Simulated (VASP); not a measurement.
# Cd4Se3S (I-42m) in VASP: single point with PBE

Aim: the single point of Cd4Se3S with PBE.

Everything below comes from runs of VASP 6.6.1. Logs are shortened: lines on timing, memory, paths and dates and some standing lists are left out, and cuts for length are marked.

## Step 1: The cell of the first run

The structure is tetragonal, space group I-42m (No. 121). Conventional cell: a = 6.129 Å, b = 6.129 Å, c = 12.251 Å, α = 90.00°, β = 90.00°, γ = 90.00°. Cd (site symmetry m) has 1 S at 2.58 Å and 3 Se at 2.68 to 2.69 Å within 3.4 Å. Se (site symmetry -42m) has 4 Cd at 2.69 Å within 3.5 Å. Se (site symmetry -4) has 4 Cd at 2.68 Å within 3.5 Å. S (site symmetry -42m) has 4 Cd at 2.58 Å within 3.4 Å.

## Step 2: Single point, PBE

The input, INCAR:

```
SYSTEM = Cd4Se3S
ALGO = Normal
EDIFF = 1E-6
ENCUT = 500
GGA = PE
GGA_COMPAT = .FALSE.
ISIF = 2
ISMEAR = 0
LASPH = .TRUE.
LCHARG = .FALSE.
LREAL = .FALSE.
LWAVE = .FALSE.
NBANDS = 46
NELM = 120
PREC = Accurate
SIGMA = 0.01
```

The input, KPOINTS:

```
k-points
0
G
  6 6 6
  0 0 0
```

The input, POSCAR:

```
Cd4Se3S
1.0
   -3.0642918000      3.0642918000      6.1252556000
    3.0642918000     -3.0642918000      6.1252556000
    3.0642918000      3.0642918000     -6.1252556000
Cd Se S
4 3 1
Direct
    0.1206130000      0.1206130000      0.4852210000
    0.8793870000      0.3646080000      0.0000000000
    0.6353920000      0.6353920000      0.5147790000
    0.3646080000      0.8793870000      0.0000000000
    0.5000000000      0.5000000000      0.0000000000
    0.2500000000      0.7500000000      0.5000000000
    0.7500000000      0.2500000000      0.5000000000
    0.0000000000      0.0000000000      0.0000000000
```

Potentials or basis: VASP PAW PBE potentials, release 64 (Cd, Se, S).

Run with:

```bash
$ cat potpaw_PBE.64/Cd/POTCAR potpaw_PBE.64/Se/POTCAR potpaw_PBE.64/S/POTCAR > POTCAR
$ mpirun -np 1 vasp_std > vasp.out
```

OUTCAR:

```text
SYSTEM = Cd4Se3S
   EDIFF = 1E-6
   ENCUT = 500
   GGA = PE
   ISIF = 2
   ISMEAR = 0
   LASPH = .TRUE.
   LREAL = .FALSE.
   NELM = 120
   PREC = Accurate

 ion  position               nearest neighbor table
   1  0.121  0.121  0.485-   8 2.58   7 2.68   6 2.68   5 2.69
   2  0.879  0.365  0.000-   8 2.58   6 2.68   7 2.68   5 2.69
   3  0.635  0.635  0.515-   8 2.58   7 2.68   6 2.68   5 2.69
   4  0.365  0.879  0.000-   8 2.58   7 2.68   6 2.68   5 2.69
   5  0.500  0.500  0.000-   3 2.69   1 2.69   4 2.69   2 2.69
   6  0.250  0.750  0.500-   1 2.68   4 2.68   2 2.68   3 2.68
   7  0.750  0.250  0.500-   1 2.68   2 2.68   4 2.68   3 2.68
   8  0.000  0.000  0.000-   2 2.58   3 2.58   4 2.58   1 2.58

  LATTYP: Found a body centered tetragonal cell.
 ALAT       =     6.1285836000
 C/A-ratio  =     1.9989139416

  Lattice vectors:

 A1 = (  -3.0642918000,   3.0642918000,   6.1252556000)
 A2 = (   3.0642918000,  -3.0642918000,   6.1252556000)
 A3 = (   3.0642918000,   3.0642918000,  -6.1252556000)

Analysis of symmetry for initial positions (statically):
=====================================================================
 Subroutine PRICEL returns:
 Original cell was already a primitive cell.

 Routine SETGRP: Setting up the symmetry group for a
 body centered tetragonal supercell.

 Subroutine GETGRP returns: Found  8 space group operations
 (whereof  8 operations were pure point group operations)
 out of a pool of 16 trial point group operations.

The static configuration has the point symmetry D_2d.

Analysis of symmetry for dynamics (positions and initial velocities):
=====================================================================
 Subroutine PRICEL returns:
 Original cell was already a primitive cell.

 Routine SETGRP: Setting up the symmetry group for a
 body centered tetragonal supercell.

 Subroutine GETGRP returns: Found  8 space group operations
 (whereof  8 operations were pure point group operations)
 out of a pool of 16 trial point group operations.

The dynamic configuration has the point symmetry D_2d.

 Subroutine INISYM returns: Found  8 space group operations
 (whereof  8 operations are pure point group operations),
 and found     1 'primitive' translations

----------------------------------------------------------------------------------------

                                     Primitive cell

  volume of cell :     230.0618

  direct lattice vectors                    reciprocal lattice vectors
    -3.064291800  3.064291800  6.125255600     0.000000000  0.163169839  0.081629247
     3.064291800 -3.064291800  6.125255600     0.163169839  0.000000000  0.081629247
     3.064291800  3.064291800 -6.125255600     0.163169839  0.163169839  0.000000000

  length of vectors
     7.503234278  7.503234278  7.503234278     0.182449254  0.182449254  0.230756999

  position of ions in fractional coordinates (direct lattice)
     0.120613000  0.120613000  0.485221000
     0.879387000  0.364608000  0.000000000
     0.635392000  0.635392000  0.514779000
     0.364608000  0.879387000  0.000000000
     0.500000000  0.500000000  0.000000000
     0.250000000  0.750000000  0.500000000
     0.750000000  0.250000000  0.500000000
     0.000000000  0.000000000  0.000000000

  ion indices of the primitive-cell ions
   primitive index   ion index
                 1           1
                 2           2
                 3           3
                 4           4
                 5           5
                 6           6
                 7           7
                 8           8

----------------------------------------------------------------------------------------

 KPOINTS: k-points

Automatic generation of k-mesh.
 Grid dimensions read from file:
 generate k-points for:    6    6    6

 Generating k-lattice:

  Cartesian coordinates                     Fractional coordinates (reciprocal lattice)
     0.000000000  0.027194973  0.013604874     0.166666667  0.000000000 -0.000000000
     0.027194973  0.000000000  0.013604874     0.000000000  0.166666667 -0.000000000
     0.027194973  0.027194973  0.000000000     0.000000000  0.000000000  0.166666667

  Length of vectors
     0.030408209  0.030408209  0.038459500

  Shift w.r.t. Gamma in fractional coordinates (k-lattice)
     0.000000000  0.000000000  0.000000000

 Subroutine IBZKPT returns following result:
 ===========================================

 Found     30 irreducible k-points:

 Following reciprocal coordinates:
            Coordinates               Weight
  0.000000  0.000000  0.000000      1.000000
  0.166667 -0.000000  0.000000      8.000000
  0.333333 -0.000000  0.000000      8.000000
  0.500000 -0.000000  0.000000      4.000000
  0.166667  0.166667  0.000000      8.000000
  0.333333  0.166667  0.000000     16.000000
[... 16 lines left out ...]
 -0.333333 -0.333333  0.166667      8.000000
 -0.166667 -0.333333  0.166667      8.000000
 [... further k-points ...]
   k-points           NKPTS =     30   k-points in BZ     NKDIM =     30   number of bands    NBANDS=     46
   number of dos      NEDOS =    301   number of ions     NIONS =      8
   total plane-waves  NPLWV = 175616
   dimension x,y,z NGX =    56 NGY =   56 NGZ =   56
   dimension x,y,z NGXF=   112 NGYF=  112 NGZF=  112
   ions per type =               4   3   1
   NGX,Y,Z   is equivalent  to a cutoff of  12.41, 12.41, 12.41 a.u.
   NGXF,Y,Z  is equivalent  to a cutoff of  24.82, 24.82, 24.82 a.u.
 SYSTEM =  Cd4Se3S
   PREC   = accura    normal or accurate (medium, high low for compatibility)
   ISTART =      0    job   : 0-new  1-cont  2-samecut
   ICHARG =      2    charge: 1-file 2-atom 10-const
   ISPIN  =      1    spin polarized calculation?
   LNONCOLLINEAR =      F non collinear calculations
   LSORBIT =      F    spin-orbit coupling
   LASPH  =      T    aspherical Exc in radial PAW
   ENCUT  =  500.0 eV  36.75 Ry    6.06 a.u.  13.68 13.68 13.68*2*pi/ulx,y,z
   NELM   =    120;   NELMIN=  2; NELMDL= -5     # of ELM steps
   EDIFF  = 0.1E-05   stopping-criterion for ELM
   LREAL  =      F    real-space projection
   EDIFFG = 0.1E-04   stopping-criterion for IOM
   NSW    =      0    number of steps for IOM
   IBRION =     -1    ionic relax: 0-MD 1-quasi-New 2-CG
   NFREE  =      0    steps in history (QN), initial steepest desc. (CG)
   ISIF   =      2    stress and relaxation
   ISYM   =      2    0-nonsym 1-usesym 2-fastsym
   POTIM  = 0.5000    time-step for ionic-motion
   TEBEG  =    0.0;   TEEND  =   0.0 temperature during run
   PSTRESS=    0.0 pullay stress
   NELECT =      72.0000    total number of electrons
   NUPDOWN=      -1.0000    fix difference up-down
   EMIN   =  10.00;   EMAX   =-10.00  energy-range for DOS
   EFERMI =   0.00;   METHOD = LEGACY
   ISMEAR =     0;   SIGMA  =   0.01  broadening in eV -4-tet -1-fermi 0-gaus
   EFERMI_NEDOS =   21; number of points for ismear=-14 and -15
   IALGO  =     38    algorithm
   IMIX   =      4    mixing-type and parameters
     AMIX     =   0.40;   BMIX     =  1.00
     AMIX_MAG =   1.60;   BMIX_MAG =  1.00
  volume/ion in A,a.u.               =      28.76       194.07
  Fermi-wavevector in a.u.,A,eV,Ry     =   1.111486  2.100405 16.808667  1.235402
  Thomas-Fermi vector in A             =   2.248050
   LORBIT       =      0    0 simple, 1 ext, 2 COOP (PROOUT), +10 PAW based schemes
   GGA     = PE    functional components
   LHFCALC =     F    Hartree Fock is set to
   AEXX    =    0.0000 exact exchange contribution
   IVDW    =     0    specifies the selected vdW correction
   LEPSILON=     F    determine dielectric tensor
   LRPA    =     F    only Hartree local field effects (RPA)
 non-spin polarized calculation
 Gauss-broadening in eV      SIGMA  =   0.01
  energy-cutoff  :      500.00
  volume of cell :      230.06
 maximum number of plane-waves:      5872
   NGX = 27   NGY = 27   NGZ = 27

 number of electron      72.0000006 magnetization

 Free energy of the ion-electron system (eV)
  ---------------------------------------------------
  ext. energy  EPLUGINS =         0.00000000
  ---------------------------------------------------
  free energy    TOTEN  =       -22.62291886 eV

  energy without entropy =      -22.62291886  energy(sigma->0) =      -22.62291886

 E-fermi :   0.6853     XC(G=0):  -8.7117

 val. band max:        0.6232493729   @ k =   0.0000   0.0000   0.0000
 cond. band min:       1.2348300041   @ k =   0.0000   0.0000   0.0000
 fundamental gap:      0.6115806312
 Fermi energy:         0.6852640087

 k-point     1 :       0.0000    0.0000    0.0000
  band No.  band energies     occupation
      1     -11.6336      2.00000
      2     -11.1984      2.00000
      3     -11.1854      2.00000
      4     -11.1739      2.00000
      5      -7.1063      2.00000
      6      -7.1063      2.00000
[... 38 lines left out ...]
     45       6.6979      0.00000
     46       6.7158      0.00000

 k-point     2 :       0.1667   -0.0000    0.0000
  band No.  band energies     occupation
      1     -11.5965      2.00000
      2     -11.2136      2.00000
      3     -11.1933      2.00000
      4     -11.1867      2.00000
      5      -7.0951      2.00000
      6      -7.0893      2.00000
[... 38 lines left out ...]
     45       6.8736      0.00000
     46       6.9386      0.00000

 k-point     3 :       0.3333   -0.0000    0.0000
  band No.  band energies     occupation
      1     -11.4989      2.00000
      2     -11.2712      2.00000
      3     -11.2113      2.00000
      4     -11.2060      2.00000
      5      -7.0648      2.00000
      6      -7.0477      2.00000
[... 1018 lines left out ...]
     45       7.2162      0.00000
     46       7.3820      0.00000

 k-point    24 :      -0.1667   -0.3333    0.1667
  band No.  band energies     occupation
      1     -11.5423      2.00000
      2     -11.2449      2.00000
      3     -11.2167      2.00000
      4     -11.1849      2.00000
      5      -7.0806      2.00000
      6      -7.0669      2.00000
[... 38 lines left out ...]
     45       7.0313      0.00000
     46       7.1851      0.00000

 [... further k-points ...]

------------------------ aborting loop because EDIFF is reached ----------------------------------------

  FORCE on cell =-STRESS in cart. coord.  units (eV):
  Direction    XX          YY          ZZ          XY          YZ          ZX
  --------------------------------------------------------------------------------------
  -------------------------------------------------------------------------------------
  Total        0.3619480      0.3619480      0.3593911      0.0000000      0.0000000      0.0000000
  in kB        2.5206487      2.5206487      2.5028418      0.0000000      0.0000000      0.0000000
  external PRESSURE =       2.5147131 kB  Pullay stress =       0.0000000 kB

 VOLUME and BASIS-vectors are now :
 -----------------------------------------------------------------------------
  energy-cutoff  :      500.00
  volume of cell :      230.06
      direct lattice vectors                 reciprocal lattice vectors
    -3.064291800  3.064291800  6.125255600     0.000000000  0.163169839  0.081629247
     3.064291800 -3.064291800  6.125255600     0.163169839  0.000000000  0.081629247
     3.064291800  3.064291800 -6.125255600     0.163169839  0.163169839  0.000000000

 POSITION                                       TOTAL-FORCE (eV/Angst)
 -----------------------------------------------------------------------------------
      1.48686      1.48686     -1.49453         0.000944      0.000944     -0.001449
     -1.57743      1.57743      7.61979         0.000944     -0.000944      0.001449
      1.57743      1.57743      4.63072        -0.000944     -0.000944     -0.001449
      1.57743     -1.57743      7.61979        -0.000944      0.000944      0.001449
      0.00000      0.00000      6.12526         0.000000      0.000000      0.000000
      3.06429     -0.00000      3.06263         0.000000      0.000000      0.000000
     -0.00000      3.06429      3.06263        -0.000000      0.000000      0.000000
      0.00000      0.00000      0.00000        -0.000000      0.000000     -0.000000
 -----------------------------------------------------------------------------------
    total drift:                               -0.000002     -0.000002     -0.000002

  FREE ENERGIE OF THE ION-ELECTRON SYSTEM (eV)
  ---------------------------------------------------
  free  energy   TOTEN  =       -22.6229188639 eV

  energy  without entropy=      -22.6229188639  energy(sigma->0) =      -22.62291886
```

Wall time 5.7 min (1 thread of Oxide Virtual Turin-like, shared host); peak memory 0.54 GiB.

What came out:

* Free energy: -22.6229 eV
* Pressure: 0.3 GPa
* Band gap on the k mesh: 0.61 eV

Levels at points of the mesh, in eV from the valence-band top:
```
           k point  band 33  band 34  band 35  band 36  band 37  band 38  band 39  band 40
(0.00, 0.00, 0.00)    -1.67     0.00     0.00     0.00     0.61     3.32     3.81     4.89
(0.50, 0.00, 0.00)    -1.22    -1.20    -0.81    -0.58     3.33     3.41     4.30     4.38
(0.50, 0.50, 0.00)    -0.68    -0.59    -0.58    -0.55     2.41     2.51     3.68     3.76
(0.50, 0.50, 0.50)    -1.03    -1.03    -0.81    -0.81     3.20     3.22     3.23     3.40
```

Caveat: semilocal functionals underestimate gaps, and a narrow one can read as zero.
